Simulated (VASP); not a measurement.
# CoO (I4/mmm) in VASP: notebook

The runs below take CoO through single point, with LDA.

Program: VASP 6.6.1. These are calculated values, not measurements. Logs are shortened: lines on timing, memory, paths and dates and some standing lists are left out, and cuts for length are marked.

### 1 The cell of the first run

It takes space group I4/mmm (No. 139, tetragonal). Conventional cell: a = 2.954 Å, b = 2.954 Å, c = 4.128 Å, α = 90.00°, β = 90.00°, γ = 90.00°. Within 2.7 Å of Co (site symmetry 4/mmm) lie 6 O at 2.06 to 2.09 Å. Within 2.7 Å of O (site symmetry 4/mmm) lie 6 Co at 2.06 to 2.09 Å.

### 2 Single point, LDA, collinear spin, ferromagnetic start

The input, INCAR:

```
PREC = Accurate
ENCUT = 600
EDIFF = 1E-6
ISMEAR = 1
SIGMA = 0.15
LREAL = False
LASPH = True
NELM = 200
ALGO = Normal
ISIF = 2
LWAVE = False
LCHARG = False
ISPIN = 2
MAGMOM = 2.5 0
LORBIT = 11
LMAXMIX = 4
NBANDS = 18
GGA_COMPAT = False
```

The input, KPOINTS:

```
regular mesh
0
Gamma
  11 11 11
```

The input, POSCAR:

```
CoO
1.0
   -1.4772158519      1.4772158519      2.0642308684
    1.4772158519     -1.4772158519      2.0642308684
    1.4772158519      1.4772158519     -2.0642308684
Co O
1 1
Direct
    0.0000000000      0.0000000000      0.0000000000
    0.5000000000      0.5000000000      0.0000000000
```

Potentials or basis: VASP PAW LDA potentials, release 64 (Co, O).

Run with:

```sh
cat potpaw_LDA.64/Co/POTCAR potpaw_LDA.64/O/POTCAR > POTCAR
mpirun -np 1 vasp_std > vasp.out
```

OUTCAR:

```text
PREC = Accurate
   ENCUT = 600
   EDIFF = 1E-6
   ISMEAR = 1
   LREAL = False
   LASPH = True
   NELM = 200
   ISIF = 2
   ISPIN = 2
   LORBIT = 11

 ion  position               nearest neighbor table
   1  0.000  0.000  0.000-   2 2.06   2 2.06   2 2.09   2 2.09   2 2.09   2 2.09
   2  0.500  0.500  0.000-   1 2.06   1 2.06   1 2.09   1 2.09   1 2.09   1 2.09

  LATTYP: Found a body centered tetragonal cell.
 ALAT       =     2.9544317038
 C/A-ratio  =     1.3973793104

  Lattice vectors:

 A1 = (  -1.4772158519,   1.4772158519,   2.0642308684)
 A2 = (   1.4772158519,  -1.4772158519,   2.0642308684)
 A3 = (   1.4772158519,   1.4772158519,  -2.0642308684)

Analysis of symmetry for initial positions (statically):
=====================================================================
 Subroutine PRICEL returns:
 Original cell was already a primitive cell.

 Routine SETGRP: Setting up the symmetry group for a
 body centered tetragonal supercell.

 Subroutine GETGRP returns: Found 16 space group operations
 (whereof 16 operations were pure point group operations)
 out of a pool of 16 trial point group operations.

The static configuration has the point symmetry D_4h.

Analysis of symmetry for dynamics (positions and initial velocities):
=====================================================================
 Subroutine PRICEL returns:
 Original cell was already a primitive cell.

 Routine SETGRP: Setting up the symmetry group for a
 body centered tetragonal supercell.

 Subroutine GETGRP returns: Found 16 space group operations
 (whereof 16 operations were pure point group operations)
 out of a pool of 16 trial point group operations.

The dynamic configuration has the point symmetry D_4h.

Analysis of structural, dynamic, and magnetic symmetry:
=====================================================================
 Subroutine PRICEL returns:
 Original cell was already a primitive cell.

 Routine SETGRP: Setting up the symmetry group for a
 body centered tetragonal supercell.

 Subroutine GETGRP returns: Found 16 space group operations
 (whereof 16 operations were pure point group operations)
 out of a pool of 16 trial point group operations.

The overall configuration has the point symmetry D_4h.

 Subroutine INISYM returns: Found 16 space group operations
 (whereof 16 operations are pure point group operations),
 and found     1 'primitive' translations

----------------------------------------------------------------------------------------

                                     Primitive cell

  volume of cell :      18.0180

  direct lattice vectors                    reciprocal lattice vectors
    -1.477215852  1.477215852  2.064230868     0.000000000  0.338474570  0.242220968
     1.477215852 -1.477215852  2.064230868     0.338474570  0.000000000  0.242220968
     1.477215852  1.477215852 -2.064230868     0.338474570  0.338474570  0.000000000

  length of vectors
     2.936900139  2.936900139  2.936900139     0.416216328  0.416216328  0.478675327

  position of ions in fractional coordinates (direct lattice)
     0.000000000  0.000000000  0.000000000
     0.500000000  0.500000000  0.000000000

  ion indices of the primitive-cell ions
   primitive index   ion index
                 1           1
                 2           2

----------------------------------------------------------------------------------------

 KPOINTS: regular mesh

Automatic generation of k-mesh.
 Grid dimensions read from file:
 generate k-points for:   11   11   11

 Generating k-lattice:

  Cartesian coordinates                     Fractional coordinates (reciprocal lattice)
     0.000000000  0.030770415  0.022020088     0.090909091 -0.000000000  0.000000000
     0.030770415  0.000000000  0.022020088    -0.000000000  0.090909091  0.000000000
     0.030770415  0.030770415  0.000000000     0.000000000  0.000000000  0.090909091

  Length of vectors
     0.037837848  0.037837848  0.043515939

  Shift w.r.t. Gamma in fractional coordinates (k-lattice)
     0.000000000  0.000000000  0.000000000

 Subroutine IBZKPT returns following result:
 ===========================================

 Found    126 irreducible k-points:

 Following reciprocal coordinates:
            Coordinates               Weight
  0.000000  0.000000  0.000000      1.000000
  0.090909  0.000000  0.000000      8.000000
  0.181818  0.000000 -0.000000      8.000000
  0.272727  0.000000 -0.000000      8.000000
  0.363636  0.000000 -0.000000      8.000000
  0.454545  0.000000 -0.000000      8.000000
[... 16 lines left out ...]
 -0.272727  0.181818  0.000000     16.000000
 -0.181818  0.181818  0.000000      4.000000
 [... further k-points ...]
   k-points           NKPTS =    126   k-points in BZ     NKDIM =    126   number of bands    NBANDS=     18
   number of dos      NEDOS =    301   number of ions     NIONS =      2
   total plane-waves  NPLWV =  13824
   dimension x,y,z NGX =    24 NGY =   24 NGZ =   24
   dimension x,y,z NGXF=    48 NGYF=   48 NGZF=   48
   ions per type =               1   1
   NGX,Y,Z   is equivalent  to a cutoff of  13.59, 13.59, 13.59 a.u.
   NGXF,Y,Z  is equivalent  to a cutoff of  27.17, 27.17, 27.17 a.u.
 SYSTEM =  unknown system
   PREC   = accura    normal or accurate (medium, high low for compatibility)
   ISTART =      0    job   : 0-new  1-cont  2-samecut
   ICHARG =      2    charge: 1-file 2-atom 10-const
   ISPIN  =      2    spin polarized calculation?
   LNONCOLLINEAR =      F non collinear calculations
   LSORBIT =      F    spin-orbit coupling
   LASPH  =      T    aspherical Exc in radial PAW
   ENCUT  =  600.0 eV  44.10 Ry    6.64 a.u.   5.87  5.87  5.87*2*pi/ulx,y,z
   NELM   =    200;   NELMIN=  2; NELMDL= -5     # of ELM steps
   EDIFF  = 0.1E-05   stopping-criterion for ELM
   LREAL  =      F    real-space projection
   EDIFFG = 0.1E-04   stopping-criterion for IOM
   NSW    =      0    number of steps for IOM
   IBRION =     -1    ionic relax: 0-MD 1-quasi-New 2-CG
   NFREE  =      0    steps in history (QN), initial steepest desc. (CG)
   ISIF   =      2    stress and relaxation
   ISYM   =      2    0-nonsym 1-usesym 2-fastsym
   POTIM  = 0.5000    time-step for ionic-motion
   TEBEG  =    0.0;   TEEND  =   0.0 temperature during run
   PSTRESS=    0.0 pullay stress
   NELECT =      15.0000    total number of electrons
   NUPDOWN=      -1.0000    fix difference up-down
   EMIN   =  10.00;   EMAX   =-10.00  energy-range for DOS
   EFERMI =   0.00;   METHOD = LEGACY
   ISMEAR =     1;   SIGMA  =   0.15  broadening in eV -4-tet -1-fermi 0-gaus
   EFERMI_NEDOS =   21; number of points for ismear=-14 and -15
   IALGO  =     38    algorithm
   IMIX   =      4    mixing-type and parameters
     AMIX     =   0.40;   BMIX     =  1.00
     AMIX_MAG =   1.60;   BMIX_MAG =  1.00
  volume/ion in A,a.u.               =       9.01        60.80
  Fermi-wavevector in a.u.,A,eV,Ry     =   1.540056  2.910284 32.269925  2.371773
  Thomas-Fermi vector in A             =   2.646197
   LORBIT       =     11    0 simple, 1 ext, 2 COOP (PROOUT), +10 PAW based schemes
   GGA     = CA    functional components
   LHFCALC =     F    Hartree Fock is set to
   AEXX    =    0.0000 exact exchange contribution
   IVDW    =     0    specifies the selected vdW correction
   LEPSILON=     F    determine dielectric tensor
   LRPA    =     F    only Hartree local field effects (RPA)
 spin polarized calculation
 Methfessel and Paxton  Order N= 1 SIGMA  =   0.15
  energy-cutoff  :      600.00
  volume of cell :       18.02
 maximum number of plane-waves:       612
   NGX = 11   NGY = 11   NGZ = 11

 number of electron      14.9999998 magnetization       2.2934856

 Free energy of the ion-electron system (eV)
  ---------------------------------------------------
  ext. energy  EPLUGINS =         0.00000000
  ---------------------------------------------------
  free energy    TOTEN  =       -14.78383437 eV

  energy without entropy =      -14.78352792  energy(sigma->0) =      -14.78373222

 E-fermi :   8.6590     XC(G=0): -13.2916

 val. band max:        8.6584815204   @ k =  -0.3636  -0.4545   0.3636
 cond. band min:       8.6613538529   @ k =  -0.2727  -0.2727   0.1818
 fundamental gap:      0.0028723325
 Fermi energy:         8.6590412596

 spin component 1

 k-point     1 :       0.0000    0.0000    0.0000
  band No.  band energies     occupation
      1     -12.1218      1.00000
      2       4.9745      1.00000
      3       5.0111      1.00000
      4       5.0111      1.00000
      5       5.7792      1.00000
      6       5.7792      1.00000
[... 10 lines left out ...]
     17      31.5428      0.00000
     18      34.1326      0.00000
[... 463 lines left out ...]
 k-point    24 :      -0.1818    0.1818    0.0000
  band No.  band energies     occupation
      1     -11.6543      1.00000
      2       2.2389      1.00000
      3       4.1376      1.00000
      4       4.1957      1.00000
      5       5.4605      1.00000
      6       6.0004      1.00000
[... 10 lines left out ...]
     17      35.3045      0.00000
     18      35.5786      0.00000

 [... further k-points ...]

 spin component 2

 k-point     1 :       0.0000    0.0000    0.0000
  band No.  band energies     occupation
      1     -11.7670      1.00000
      2       5.3618      1.00000
      3       5.4089      1.00000
      4       5.4089      1.00000
      5       7.3489      1.00000
      6       7.3489      1.00000
[... 10 lines left out ...]
     17      32.2290      0.00000
     18      34.8070      0.00000
[... 463 lines left out ...]
 k-point    24 :      -0.1818    0.1818    0.0000
  band No.  band energies     occupation
      1     -11.2930      1.00000
      2       2.8958      1.00000
      3       4.6603      1.00000
      4       4.7247      1.00000
      5       6.9549      1.00000
      6       8.1604      1.00001
[... 10 lines left out ...]
     17      35.9494      0.00000
     18      36.2337      0.00000

 [... further k-points ...]

------------------------ aborting loop because EDIFF is reached ----------------------------------------

  FORCE on cell =-STRESS in cart. coord.  units (eV):
  Direction    XX          YY          ZZ          XY          YZ          ZX
  --------------------------------------------------------------------------------------
  -------------------------------------------------------------------------------------
  Total       -1.5411802     -1.5411802     -1.4645813      0.0000000      0.0000000      0.0000000
  in kB     -137.0433069   -137.0433069   -130.2320570      0.0000000      0.0000000      0.0000000
  external PRESSURE =    -134.7728903 kB  Pullay stress =       0.0000000 kB

 VOLUME and BASIS-vectors are now :
 -----------------------------------------------------------------------------
  energy-cutoff  :      600.00
  volume of cell :       18.02
      direct lattice vectors                 reciprocal lattice vectors
    -1.477215852  1.477215852  2.064230868     0.000000000  0.338474570  0.242220968
     1.477215852 -1.477215852  2.064230868     0.338474570  0.000000000  0.242220968
     1.477215852  1.477215852 -2.064230868     0.338474570  0.338474570  0.000000000

 POSITION                                       TOTAL-FORCE (eV/Angst)
 -----------------------------------------------------------------------------------
      0.00000      0.00000      0.00000        -0.000000      0.000000      0.000000
      0.00000      0.00000      2.06423         0.000000     -0.000000      0.000000
 -----------------------------------------------------------------------------------
    total drift:                               -0.000000      0.000000     -0.000000

  FREE ENERGIE OF THE ION-ELECTRON SYSTEM (eV)
  ---------------------------------------------------
  free  energy   TOTEN  =       -14.7838343656 eV

  energy  without entropy=      -14.7835279229  energy(sigma->0) =      -14.78373222

 total charge

# of ion       s       p       d       tot
------------------------------------------
    1        0.314   0.402   7.273   7.988
    2        1.545   3.400   0.000   4.946
--------------------------------------------------
tot          1.859   3.802   7.273  12.934

 magnetization (x)

# of ion       s       p       d       tot
------------------------------------------
    1        0.019   0.017   2.011   2.048
    2        0.028   0.173   0.000   0.201
--------------------------------------------------
tot          0.048   0.190   2.011   2.249
```

It took 1.9 min on 1 thread of Intel Xeon 8259CL, shared host; peak memory 0.19 GiB.

Results:

```yaml
Free_energy: -14.7838 eV
Pressure: -13.5 GPa
Net_moment: 2.29 μB per cell
Site_moments: Co +2.05; O +0.20 μB
Valence_electrons_inside_the_program's_atomic_spheres: Co 7.99; O 4.95
```

Stress tensor (GPa, compression positive):
```
-13.70   0.00   0.00
  0.00 -13.70   0.00
  0.00   0.00 -13.02
```

Levels at points of the mesh, in eV from the Fermi level:
Spin up:
```
           k point  band 5  band 6  band 7  band 8  band 9  band 10  band 11  band 12  band 13  band 14
(0.00, 0.00, 0.00)   -2.88   -2.88   -2.80   -2.78   -2.78     1.36    16.85    18.56    18.56    18.58
```
Spin down:
| k point | band 2 | band 3 | band 4 | band 5 | band 6 | band 7 | band 8 | band 9 | band 10 | band 11 |
| --- | --- | --- | --- | --- | --- | --- | --- | --- | --- | --- |
| (0.00, 0.00, 0.00) | -3.30 | -3.25 | -3.25 | -1.31 | -1.31 | -1.24 | -0.65 | -0.64 | 1.78 | 16.93 |

Caveat: the cell stands under tension; a cell with one magnetic atom can't hold antiferromagnetic order, which such compounds often take; semilocal functionals often make such compounds metallic where correlation or magnetic order opens a gap, which also shifts bond lengths. With open d or f shells a metallic result of LDA can be an artefact of self-interaction; +U or a hybrid may open a gap.

### 3 Single point, LDA, collinear spin, ferromagnetic start

This run uses another cell than the first one, of 9.20 Å³/atom.

The input, INCAR:

```
SYSTEM = CoO
  ALGO = Normal
  EDIFF = 1E-6
  ENCUT = 600
  GGA_COMPAT = .FALSE.
  ISIF = 2
  ISMEAR = 1
  ISPIN = 2
  LASPH = .TRUE.
  LCHARG = .TRUE.
  LELF = .TRUE.
  LMAXMIX = 4
  LORBIT = 11
  LREAL = .FALSE.
  LVHAR = .TRUE.
  LWAVE = .FALSE.
  MAGMOM = 2.5 0
  NBANDS = 18
  NELM = 200
  PREC = Accurate
  SIGMA = 0.15
```

The input, KPOINTS:

```
k-points
0
G
  11 11 11
  0 0 0
```

The input, POSCAR:

```
CoO
1.0
   -1.4876191232      1.4876191232      2.0787681845
    1.4876191232     -1.4876191232      2.0787681845
    1.4876191232      1.4876191232     -2.0787681845
Co O
1 1
Direct
    0.0000000000      0.0000000000      0.0000000000
    0.5000000000      0.5000000000      0.0000000000
```

Potentials or basis: VASP PAW LDA potentials, release 64 (Co, O).

Run with:

```sh
cat potpaw_LDA.64/Co/POTCAR potpaw_LDA.64/O/POTCAR > POTCAR
mpirun -np 1 vasp_std > vasp.out
```

Wall time 2 min (1 thread of Intel Xeon 8259CL, shared host); peak memory 0.2 GiB.

Results (log left out):

```yaml
Free_energy: -14.7488 eV
Pressure: -16.6 GPa
Net_moment: 2.37 μB per cell
Site_moments: Co +2.11; O +0.21 μB
Valence_electrons_inside_the_program's_atomic_spheres: Co 7.95; O 4.94
```

Stress tensor (GPa, compression positive):
```
-16.60   0.00   0.00
  0.00 -16.60   0.00
  0.00   0.00 -16.50
```

Levels at points of the mesh, in eV from the Fermi level:
Spin up:
```tsv
k point	band 7	band 8	band 9	band 10	band 11	band 12
(0.00, 0.00, 0.00)	-2.80	-2.80	-2.80	1.23	16.78	18.38
```
Spin down:
| k point | band 4 | band 5 | band 6 | band 7 | band 8 | band 9 |
| --- | --- | --- | --- | --- | --- | --- |
| (0.00, 0.00, 0.00) | -3.13 | -1.25 | -1.25 | -1.18 | -0.60 | -0.59 |

Caveat: the cell stands under tension; a cell with one magnetic atom can't hold antiferromagnetic order, which such compounds often take; semilocal functionals often make such compounds metallic where correlation or magnetic order opens a gap, which also shifts bond lengths. With open d or f shells a metallic result of LDA can be an artefact of self-interaction; +U or a hybrid may open a gap.

### 4 Single point, LDA, collinear spin, ferromagnetic start

This run uses another cell than the first one, of 9.39 Å³/atom.

The input, INCAR:

```
ALGO = Normal
EDIFF = 1E-6
ENCUT = 600
GGA = CA
GGA_COMPAT = F
ISIF = 2
ISMEAR = 1
ISPIN = 2
LASPH = T
LCHARG = F
LMAXMIX = 4
LORBIT = 11
LREAL = F
LWAVE = F
MAGMOM = 2.5 0
NBANDS = 18
NELM = 200
PREC = Accurate
SIGMA = 0.15
```

The input, KPOINTS:

```
k-points
0
Gamma
  11 11 11
```

The input, POSCAR:

```
CoO
1.0
   -1.4978788897      1.4978788897      2.0931049698
    1.4978788897     -1.4978788897      2.0931049698
    1.4978788897      1.4978788897     -2.0931049698
Co O
1 1
Direct
    0.0000000000      0.0000000000      0.0000000000
    0.5000000000      0.5000000000      0.0000000000
```

Run with:

```sh
cat potpaw_LDA.64/Co/POTCAR potpaw_LDA.64/O/POTCAR > POTCAR
mpirun -np 1 vasp_std > vasp.out
```

Wall time 1.9 min (1 thread of Intel Xeon 8259CL, shared host); peak memory 0.2 GiB.

It converged, with:

| Item | Value |
| --- | --- |
| Free energy | -14.7077 eV |
| Pressure | -18.2 GPa |
| Net moment | 2.55 μB per cell |
| Site moments | Co +2.25; O +0.25 μB |
| Valence electrons inside the program's atomic spheres | Co 7.90; O 4.93 |

Stress tensor (GPa, compression positive):
```
-17.97   0.00   0.00
  0.00 -17.97   0.00
  0.00   0.00 -18.61
```

Levels at points of the mesh, in eV from the Fermi level:
Spin up:
| k point | band 7 | band 8 | band 9 | band 10 | band 11 | band 12 |
| --- | --- | --- | --- | --- | --- | --- |
| (0.00, 0.00, 0.00) | -2.87 | -2.87 | -2.86 | 1.11 | 16.71 | 18.19 |
Spin down:
```
           k point  band 3  band 4  band 5  band 6  band 7  band 8  band 9  band 10
(0.00, 0.00, 0.00)   -2.95   -2.95   -1.19   -1.19   -1.13   -0.54   -0.52     1.58
```

Caveat: the cell stands under tension; a cell with one magnetic atom can't hold antiferromagnetic order, which such compounds often take; semilocal functionals often make such compounds metallic where correlation or magnetic order opens a gap, which also shifts bond lengths. With open d or f shells a metallic result of LDA can be an artefact of self-interaction; +U or a hybrid may open a gap.

### 5 Single point, LDA, collinear spin, ferromagnetic start

This run uses another cell than the first one, of 9.58 Å³/atom.

The input, INCAR:

```
  PREC = Accurate
  ENCUT = 600
  EDIFF = 1E-6
  ISMEAR = 1
  SIGMA = 0.15
  LREAL = F
  LASPH = T
  NELM = 200
  ALGO = Normal
  ISIF = 2
  LWAVE = F
  LCHARG = T
  ISPIN = 2
  MAGMOM = 2.5 0
  LORBIT = 11
  LMAXMIX = 4
  LELF = T
  LVHAR = T
  NBANDS = 18
  GGA_COMPAT = F
```

The input, KPOINTS:

```
regular mesh
0
Gamma
  11 11 11
```

The input, POSCAR:

```
CoO
1.0
   -1.5080000000      1.5080000000      2.1072480000
    1.5080000000     -1.5080000000      2.1072480000
    1.5080000000      1.5080000000     -2.1072480000
Co O
1 1
Direct
    0.0000000000      0.0000000000      0.0000000000
    0.5000000000      0.5000000000      0.0000000000
```

Run with:

```sh
cat potpaw_LDA.64/Co/POTCAR potpaw_LDA.64/O/POTCAR > POTCAR
mpirun -np 1 vasp_std > vasp.out
```

It took 1.8 min on 1 thread of Intel Xeon 8259CL, shared host; peak memory 0.2 GiB.

It converged, with:

| Item | Value |
| --- | --- |
| Free energy | -14.6636 eV |
| Pressure | -19.5 GPa |
| Net moment | 2.74 μB per cell |
| Site moments | Co +2.39; O +0.29 μB |
| Valence electrons inside the program's atomic spheres | Co 7.85; O 4.93 |

Stress tensor (GPa, compression positive):
```
-19.34   0.00   0.00
  0.00 -19.34   0.00
  0.00   0.00 -19.86
```

Levels at points of the mesh, in eV from the Fermi level:
Spin up:
| k point | band 6 | band 7 | band 8 | band 9 | band 10 | band 11 | band 12 | band 13 |
| --- | --- | --- | --- | --- | --- | --- | --- | --- |
| (0.00, 0.00, 0.00) | -2.99 | -2.95 | -2.95 | -2.92 | 1.00 | 16.65 | 18.01 | 18.01 |
Spin down:
| k point | band 2 | band 3 | band 4 | band 5 | band 6 | band 7 | band 8 | band 9 | band 10 | band 11 |
| --- | --- | --- | --- | --- | --- | --- | --- | --- | --- | --- |
| (0.00, 0.00, 0.00) | -2.82 | -2.76 | -2.76 | -1.14 | -1.14 | -1.07 | -0.47 | -0.46 | 1.51 | 16.74 |

Caveat: the cell stands under tension; a cell with one magnetic atom can't hold antiferromagnetic order, which such compounds often take; semilocal functionals often make such compounds metallic where correlation or magnetic order opens a gap, which also shifts bond lengths. With open d or f shells a metallic result of LDA can be an artefact of self-interaction; +U or a hybrid may open a gap.

(Part 1 of 2 ends here.)
